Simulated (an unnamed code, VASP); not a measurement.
## One calculation of Bi2Te2O, two programs

```
CELL_PARAMETERS angstrom
5.17542 0.00000 0.00000
-2.58771 4.48205 0.00000
0.00000 0.00000 6.53344
ATOMIC_POSITIONS crystal
Bi 0.33333 0.66667 0.50000
Bi 0.66667 0.33333 0.50000
Te 0.33333 0.66667 0.00000
Te 0.66667 0.33333 0.00000
O 0.00000 0.00000 0.00000
```

Alike in both runs: functional PBE; k mesh 12 × 12 × 6; occupations gaussian, width 0.1 eV; no spin polarisation.

The unnamed code relaxed the structure, and its values are those at the end. VASP's run is a single point on that final structure, the one shown.

|  | VASP | unnamed code |
| --- | --- | --- |
| version | VASP 6.6.1 | unnamed code |
| potentials or method | VASP PAW PBE potentials, release 64 (Bi_d, Te, O) | scalar-relativistic, plane waves, PAW |
| plane-wave cutoff (eV) | 520 | 420 |
| valence electrons in the cell | 48 | 68 |

VASP gave:

* gap on the k mesh at the Fermi level (eV): none
* pressure (GPa): -0.1

Q: Estimate the unnamed code's values.

A: gap on the k mesh at the Fermi level (eV): none; pressure (GPa): 0.0.

A gap of «none» marks a metal or a gap that the smearing closes. VASP's potentials hold 48 valence electrons a cell and the unnamed code's 68, so a difference there can come from the potentials and not from the codes.

Neither program's run includes spin-orbit coupling.

Cost of the runs:

|  | unnamed code | VASP |
| --- | --- | --- |
| wall time | 211 s | not given |
| run on | 1 thread | 1 core |
| processor | Intel Xeon at 2.7 GHz | Intel Xeon 8259CL |
| launch command | `dft run input.yaml --threads 1 --pin off --max-ram 2560MiB --backend cpu --events-out ev --progress --plain --runs-dir out` | `mpirun -np 1 vasp_std > vasp.out` |

Each time is that of a single run on a shared host, so it is rough. The unnamed code's time covers its whole relaxation, of 5 steps. The unnamed code was a development build.
